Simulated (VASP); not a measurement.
# CoO (P3m1) in VASP: notebook

Runs on CoO. Level: PBE+U. Tasks: single point.

Program: VASP 6.6.1. These are calculated values, not measurements. Logs are shortened: lines on timing, memory, paths and dates and some standing lists are left out, and cuts for length are marked.

## 1. The cell of the first run

The typed cell holds 4 atoms: a = 3.110 Å, b = 3.110 Å, c = 5.085 Å, α = 90.00°, β = 90.00°, γ = 120.00°.

## 2. Single point, PBE+U

INCAR

```
SYSTEM = CoO
PREC     = Accurate       ! precision mode
ENCUT    = 520            ! plane-wave cutoff, eV
EDIFF    = 1E-7           ! SCF threshold, eV
ISMEAR   = 0              ! smearing method
SIGMA    = 0.02           ! smearing width, eV
LREAL    = .FALSE.        ! projectors in reciprocal space
LASPH    = .TRUE.         ! aspherical terms in the spheres
NELM     = 150            ! most SCF steps
ALGO     = Normal         ! electronic algorithm
ISIF     = 2              ! what is computed and relaxed
LWAVE    = .FALSE.        ! write WAVECAR
LCHARG   = .FALSE.        ! write CHGCAR
LMAXMIX  = 4              ! l up to which the mixer works
LDAU     = .TRUE.         ! DFT+U
LDAUTYPE = 2            
LDAUL    = 2 -1           ! shell
LDAUU    = 3.32 0         ! U, eV
LDAUJ    = 0 0          
LDAUPRINT= 1            
GGA      = PE             ! functional
NBANDS   = 23             ! bands
```

KPOINTS

```
Automatic mesh
0
G
  12 12 8
  0 0 0
```

POSCAR

```
CoO
1.0
    3.1099945203      0.0000000000      0.0000000000
   -1.5549972602      2.6933342602      0.0000000000
    0.0000000000      0.0000000000      5.0853846395
Co O
2 2
Direct
    0.0000000000      0.0000000000      0.0034741400
    0.3333333333      0.6666666667      0.5033624100
    0.0000000000      0.0000000000      0.3716088500
    0.3333333333      0.6666666667      0.8715556000
```

Potentials or basis: VASP PAW PBE potentials, release 64 (Co, O).

Launch:

```bash
$ cat potpaw_PBE.64/Co/POTCAR potpaw_PBE.64/O/POTCAR > POTCAR
$ mpirun -np 1 vasp_std > vasp.out
```

OUTCAR:

```text
SYSTEM = CoO
   PREC = Accurate
   ENCUT = 520
   EDIFF = 1E-7
   ISMEAR = 0
   LREAL = .FALSE.
   LASPH = .TRUE.
   NELM = 150
   ISIF = 2
   GGA = PE

 ion  position               nearest neighbor table
   1  0.000  0.000  0.003-   3 1.87   4 1.92   4 1.92   4 1.92   2 3.11   2 3.11   2 3.11   2 3.11
                             2 3.11   2 3.11
   2  0.333  0.667  0.503-   4 1.87   3 1.92   3 1.92   3 1.92   1 3.11   1 3.11   1 3.11   1 3.11
                             1 3.11   1 3.11
   3  0.000  0.000  0.372-   1 1.87   2 1.92   2 1.92   2 1.92
   4  0.333  0.667  0.872-   2 1.87   1 1.92   1 1.92   1 1.92

  LATTYP: Found a hexagonal cell.
 ALAT       =     3.1099945203
 C/A-ratio  =     1.6351747909

  Lattice vectors:

 A1 = (   3.1099945203,   0.0000000000,   0.0000000000)
 A2 = (  -1.5549972602,   2.6933342602,   0.0000000000)
 A3 = (   0.0000000000,   0.0000000000,   5.0853846395)

Analysis of symmetry for initial positions (statically):
=====================================================================
 Subroutine PRICEL returns:
 Original cell was already a primitive cell.

 Routine SETGRP: Setting up the symmetry group for a
 hexagonal supercell.

 Subroutine GETGRP returns: Found  6 space group operations
 (whereof  6 operations were pure point group operations)
 out of a pool of 24 trial point group operations.

The static configuration has the point symmetry C_3v.

Analysis of symmetry for dynamics (positions and initial velocities):
=====================================================================
 Subroutine PRICEL returns:
 Original cell was already a primitive cell.

 Routine SETGRP: Setting up the symmetry group for a
 hexagonal supercell.

 Subroutine GETGRP returns: Found  6 space group operations
 (whereof  6 operations were pure point group operations)
 out of a pool of 24 trial point group operations.

The dynamic configuration has the point symmetry C_3v.

 Subroutine INISYM returns: Found  6 space group operations
 (whereof  6 operations are pure point group operations),
 and found     1 'primitive' translations

----------------------------------------------------------------------------------------

                                     Primitive cell

  volume of cell :      42.5965

  direct lattice vectors                    reciprocal lattice vectors
     3.109994520  0.000000000  0.000000000     0.321543975  0.185643500  0.000000000
    -1.554997260  2.693334260  0.000000000     0.000000000  0.371287001  0.000000000
     0.000000000  0.000000000  5.085384639     0.000000000  0.000000000  0.196641959

  length of vectors
     3.109994520  3.109994520  5.085384639     0.371287001  0.371287001  0.196641959

  position of ions in fractional coordinates (direct lattice)
     0.000000000  0.000000000  0.003474140
     0.333333333  0.666666667  0.503362410
     0.000000000  0.000000000  0.371608850
     0.333333333  0.666666667  0.871555600

  ion indices of the primitive-cell ions
   primitive index   ion index
                 1           1
                 2           2
                 3           3
                 4           4

----------------------------------------------------------------------------------------

 KPOINTS: Automatic mesh

Automatic generation of k-mesh.
 Grid dimensions read from file:
[... 97 lines left out ...]
   IVDW    =     0    specifies the selected vdW correction
   LEPSILON=     F    determine dielectric tensor
   LRPA    =     F    only Hartree local field effects (RPA)
 non-spin polarized calculation
 Gauss-broadening in eV      SIGMA  =   0.02
  energy-cutoff  :      520.00
  volume of cell :       42.60
 maximum number of plane-waves:      1182
   NGX = 11   NGY = 11   NGZ = 19

atom =   1  type =  1  l = 2

 onsite density matrix

spin component  1

  0.7304 -0.0000  0.0000 -0.1372 -0.0000
 -0.0000  0.8211  0.0000 -0.0000 -0.1372
  0.0000  0.0000  0.6412 -0.0000 -0.0000
 -0.1372 -0.0000 -0.0000  0.8211  0.0000
 -0.0000 -0.1372 -0.0000  0.0000  0.7304

spin component  2

  0.7304 -0.0000  0.0000 -0.1372 -0.0000
 -0.0000  0.8211  0.0000 -0.0000 -0.1372
  0.0000  0.0000  0.6412 -0.0000 -0.0000
 -0.1372 -0.0000 -0.0000  0.8211  0.0000
 -0.0000 -0.1372 -0.0000  0.0000  0.7304

 occupancies and eigenvectors

  o =  0.6312  v = -0.5127 -0.4537  0.0000 -0.3706 -0.6277  0.0000  0.0000  0.0000  0.0000  0.0000      0.0000  0.0000  0.0000  0.0000  0.0000  0.0000  0.0000  0.0000  0.0000  0.0000
  o =  0.6312  v =  0.0000  0.0000  0.0000  0.0000  0.0000 -0.5127 -0.4537  0.0000 -0.3706 -0.6277      0.0000  0.0000  0.0000  0.0000  0.0000  0.0000  0.0000  0.0000  0.0000  0.0000
  o =  0.6312  v =  0.6277 -0.3706 -0.0000  0.4537 -0.5127  0.0000  0.0000  0.0000  0.0000  0.0000      0.0000  0.0000  0.0000  0.0000  0.0000  0.0000  0.0000  0.0000  0.0000  0.0000
  o =  0.6312  v =  0.0000  0.0000  0.0000  0.0000  0.0000  0.6277 -0.3706 -0.0000  0.4537 -0.5127      0.0000  0.0000  0.0000  0.0000  0.0000  0.0000  0.0000  0.0000  0.0000  0.0000
  o =  0.6412  v =  0.0000  0.0000  0.0000  0.0000  0.0000  0.0000 -0.0000  1.0000  0.0000 -0.0000      0.0000  0.0000  0.0000  0.0000  0.0000  0.0000  0.0000  0.0000  0.0000  0.0000
  o =  0.6412  v =  0.0000 -0.0000  1.0000  0.0000 -0.0000  0.0000  0.0000  0.0000  0.0000  0.0000      0.0000  0.0000  0.0000  0.0000  0.0000  0.0000  0.0000  0.0000  0.0000  0.0000
  o =  0.9203  v =  0.0000  0.0000  0.0000  0.0000  0.0000  0.3705 -0.6277  0.0000 -0.5127  0.4537      0.0000  0.0000  0.0000  0.0000  0.0000  0.0000  0.0000  0.0000  0.0000  0.0000
  o =  0.9203  v =  0.3705 -0.6277  0.0000 -0.5127  0.4537  0.0000  0.0000  0.0000  0.0000  0.0000      0.0000  0.0000  0.0000  0.0000  0.0000  0.0000  0.0000  0.0000  0.0000  0.0000
  o =  0.9203  v =  0.0000  0.0000  0.0000  0.0000  0.0000 -0.4537 -0.5127 -0.0000  0.6277  0.3705      0.0000  0.0000  0.0000  0.0000  0.0000  0.0000  0.0000  0.0000  0.0000  0.0000
  o =  0.9203  v = -0.4537 -0.5127 -0.0000  0.6277  0.3705  0.0000  0.0000  0.0000  0.0000  0.0000      0.0000  0.0000  0.0000  0.0000  0.0000  0.0000  0.0000  0.0000  0.0000  0.0000

atom =   2  type =  1  l = 2

 onsite density matrix

spin component  1

  0.7302  0.0000  0.0000  0.1385 -0.0000
  0.0000  0.8190 -0.0000 -0.0000  0.1385
  0.0000 -0.0000  0.6458  0.0000 -0.0000
  0.1385 -0.0000  0.0000  0.8190 -0.0000
 -0.0000  0.1385 -0.0000 -0.0000  0.7302

spin component  2

  0.7302  0.0000  0.0000  0.1385 -0.0000
  0.0000  0.8190 -0.0000 -0.0000  0.1385
  0.0000 -0.0000  0.6458  0.0000 -0.0000
  0.1385 -0.0000  0.0000  0.8190 -0.0000
 -0.0000  0.1385 -0.0000 -0.0000  0.7302

 occupancies and eigenvectors

  o =  0.6291  v =  0.5110 -0.4565 -0.0000 -0.3728  0.6257  0.0000  0.0000  0.0000  0.0000  0.0000      0.0000  0.0000  0.0000  0.0000  0.0000  0.0000  0.0000  0.0000  0.0000  0.0000
  o =  0.6291  v =  0.0000  0.0000  0.0000  0.0000  0.0000  0.5110 -0.4565 -0.0000 -0.3728  0.6257      0.0000  0.0000  0.0000  0.0000  0.0000  0.0000  0.0000  0.0000  0.0000  0.0000
  o =  0.6291  v = -0.6257 -0.3728  0.0000  0.4565  0.5110  0.0000  0.0000  0.0000  0.0000  0.0000      0.0000  0.0000  0.0000  0.0000  0.0000  0.0000  0.0000  0.0000  0.0000  0.0000
  o =  0.6291  v =  0.0000  0.0000  0.0000  0.0000  0.0000 -0.6257 -0.3728  0.0000  0.4565  0.5110      0.0000  0.0000  0.0000  0.0000  0.0000  0.0000  0.0000  0.0000  0.0000  0.0000
  o =  0.6458  v =  0.0000  0.0000  0.0000  0.0000  0.0000  0.0000  0.0000  1.0000 -0.0000 -0.0000      0.0000  0.0000  0.0000  0.0000  0.0000  0.0000  0.0000  0.0000  0.0000  0.0000
  o =  0.6458  v =  0.0000  0.0000  1.0000 -0.0000 -0.0000  0.0000  0.0000  0.0000  0.0000  0.0000      0.0000  0.0000  0.0000  0.0000  0.0000  0.0000  0.0000  0.0000  0.0000  0.0000
  o =  0.9200  v =  0.0000  0.0000  0.0000  0.0000  0.0000  0.3728  0.6257  0.0000  0.5109  0.4565      0.0000  0.0000  0.0000  0.0000  0.0000  0.0000  0.0000  0.0000  0.0000  0.0000
  o =  0.9200  v =  0.3728  0.6257  0.0000  0.5109  0.4565  0.0000  0.0000  0.0000  0.0000  0.0000      0.0000  0.0000  0.0000  0.0000  0.0000  0.0000  0.0000  0.0000  0.0000  0.0000
  o =  0.9200  v =  0.0000  0.0000  0.0000  0.0000  0.0000 -0.4565  0.5109 -0.0000 -0.6257  0.3728      0.0000  0.0000  0.0000  0.0000  0.0000  0.0000  0.0000  0.0000  0.0000  0.0000
  o =  0.9200  v = -0.4565  0.5109 -0.0000 -0.6257  0.3728  0.0000  0.0000  0.0000  0.0000  0.0000      0.0000  0.0000  0.0000  0.0000  0.0000  0.0000  0.0000  0.0000  0.0000  0.0000

 number of electron      29.9999988 magnetization

 Free energy of the ion-electron system (eV)
  ---------------------------------------------------
  ext. energy  EPLUGINS =         0.00000000
  ---------------------------------------------------
  free energy    TOTEN  =       -20.15390087 eV

  energy without entropy =      -20.15266595  energy(sigma->0) =      -20.15328341

 E-fermi :   6.7642     XC(G=0): -11.6077

 val. band max:        6.7624137654   @ k =   0.0000   0.4167   0.3750
 cond. band min:       6.7654173250   @ k =  -0.1667   0.4167   0.3750
 fundamental gap:      0.0030035596
 Fermi energy:         6.7641986680

 k-point     1 :       0.0000    0.0000    0.0000
  band No.  band energies     occupation
      1     -13.9273      2.00000
      2     -13.2310      2.00000
      3      -0.7173      2.00000
      4       0.4435      2.00000
      5       0.6251      2.00000
      6       0.6251      2.00000
[... 613 lines left out ...]
     22      18.6600      0.00000
     23      20.8652      0.00000

 [... further k-points ...]

------------------------ aborting loop because EDIFF is reached ----------------------------------------

  FORCE on cell =-STRESS in cart. coord.  units (eV):
  Direction    XX          YY          ZZ          XY          YZ          ZX
  --------------------------------------------------------------------------------------
  -------------------------------------------------------------------------------------
  Total       -2.5802768     -2.5802768      0.2878726      0.0000000      0.0000000      0.0000000
  in kB      -97.0517118    -97.0517118     10.8277262      0.0000000      0.0000000      0.0000000
  external PRESSURE =     -61.0918992 kB  Pullay stress =       0.0000000 kB

 VOLUME and BASIS-vectors are now :
 -----------------------------------------------------------------------------
  energy-cutoff  :      520.00
  volume of cell :       42.60
      direct lattice vectors                 reciprocal lattice vectors
     3.109994520  0.000000000  0.000000000     0.321543975  0.185643500  0.000000000
    -1.554997260  2.693334260  0.000000000     0.000000000  0.371287001  0.000000000
     0.000000000  0.000000000  5.085384639     0.000000000  0.000000000  0.196641959

 POSITION                                       TOTAL-FORCE (eV/Angst)
 -----------------------------------------------------------------------------------
      0.00000      0.00000      0.01767         0.000000      0.000000     -0.074147
     -0.00000      1.79556      2.55979        -0.000000      0.000000     -0.060973
      0.00000      0.00000      1.88977         0.000000     -0.000000      0.055542
     -0.00000      1.79556      4.43220        -0.000000      0.000000      0.079578
 -----------------------------------------------------------------------------------
    total drift:                                0.000000      0.000000      0.001120

  FREE ENERGIE OF THE ION-ELECTRON SYSTEM (eV)
  ---------------------------------------------------
  free  energy   TOTEN  =       -20.1539008680 eV

  energy  without entropy=      -20.1526659495  energy(sigma->0) =      -20.15328341
```

It took 2.3 min on 1 thread of Intel Xeon Platinum 8488C (Sapphire Rapids), shared host; peak memory 0.24 GiB.

Results:

```
Free energy            : -20.1539 eV
Pressure               : -6.1 GPa
Largest force          : 0.080 eV/Å
Band gap on the k mesh : zero (bands 15 and 16 overlap by 1.59 eV)
```

Forces on the atoms (eV/Å):
```
Co   0.000  0.000 -0.074
Co   0.000  0.000 -0.061
O    0.000  0.000  0.056
O    0.000  0.000  0.080
```

Eigenvalues of the final occupation matrices:
| site | spin | trace | eigenvalues |
| --- | --- | --- | --- |
| site 1 d | 1 | 3.74 | 0.63 0.63 0.64 0.92 0.92 |
| site 1 d | 2 | 3.74 | 0.63 0.63 0.64 0.92 0.92 |
| site 2 d | 1 | 3.74 | 0.63 0.63 0.65 0.92 0.92 |
| site 2 d | 2 | 3.74 | 0.63 0.63 0.65 0.92 0.92 |

Caveat: the cell stands under tension; the run has no spin polarisation; U without spin polarisation on a metal has little footing. Spin polarisation is off, so any magnetic state and its effect on volume and gap are missing.

## 3. Single point, PBE+U

This run uses another cell than the first one, of 11.58 Å³/atom.

INCAR

```
PREC = Accurate ; ENCUT = 520
EDIFF = 1E-6 ; ISMEAR = 0
SIGMA = 0.02 ; LREAL = F
LASPH = T ; NELM = 150
ALGO = Normal ; ISIF = 2
LWAVE = F ; LCHARG = T
LMAXMIX = 4 ; LDAU = T
LDAUTYPE = 2 ; LDAUL = 2 -1
LDAUU = 3.32 0 ; LDAUJ = 0 0
LDAUPRINT = 1 ; GGA = PE
LELF = T ; LVHAR = T
NBANDS = 23
```

KPOINTS

```
Automatic mesh
0
Gamma
  12 12 8
```

POSCAR

```
CoO
1.0
    3.1976457435      0.0000000000      0.0000000000
   -1.5988228718      2.7692424462      0.0000000000
    0.0000000000      0.0000000000      5.2287097100
Co O
2 2
Direct
    0.0000000000      0.0000000000      0.0034741400
    0.3333333333      0.6666666667      0.5033624100
    0.0000000000      0.0000000000      0.3716088500
    0.3333333333      0.6666666667      0.8715556000
```

Potentials or basis: VASP PAW PBE potentials, release 64 (Co, O).

Launch:

```bash
$ cat potpaw_PBE.64/Co/POTCAR potpaw_PBE.64/O/POTCAR > POTCAR
$ mpirun -np 1 vasp_std > vasp.out
```

Wall time 66 s (1 thread of Intel Xeon Platinum 8488C (Sapphire Rapids), shared host); peak memory 0.25 GiB.

It converged, with:

```
Free energy            : -19.8878 eV
Pressure               : -16.4 GPa
Largest force          : 0.045 eV/Å
Band gap on the k mesh : zero (bands 15 and 16 overlap by 1.42 eV)
```

Forces in eV/Å, atoms in the order of the input:
```
Co   0.000  0.000 -0.042
Co   0.000  0.000 -0.038
O    0.000  0.000  0.035
O    0.000  0.000  0.045
```

Stress tensor (GPa, compression positive):
```
-18.59   0.00   0.00
  0.00 -18.59   0.00
  0.00   0.00 -12.01
```

Levels at points of the mesh, in eV from the Fermi level:
```csv
k point,band 12,band 13,band 14,band 15,band 16,band 17,band 18,band 19
"(0.00, 0.00, 0.00)",-1.68,-0.98,0.41,0.41,0.50,1.32,1.41,1.41
"(0.50, 0.00, 0.00)",-1.70,-1.08,-0.87,-0.54,-0.38,0.33,0.63,6.11
"(0.00, 0.00, 0.50)",-1.95,0.10,0.10,0.90,0.90,0.90,0.90,3.03
"(0.50, 0.00, 0.50)",-1.62,-1.08,-1.08,0.11,0.11,0.14,0.14,5.96
```

Eigenvalues of the final occupation matrices:
```
    site  spin  trace               eigenvalues
site 1 d     1   3.71  0.62 0.62 0.62 0.92 0.92
site 1 d     2   3.71  0.62 0.62 0.62 0.92 0.92
site 2 d     1   3.71  0.62 0.62 0.62 0.92 0.92
site 2 d     2   3.71  0.62 0.62 0.62 0.92 0.92
```

Caveat: the cell stands under tension; the run has no spin polarisation; U without spin polarisation on a metal has little footing. Spin polarisation is off, so any magnetic state and its effect on volume and gap are missing.
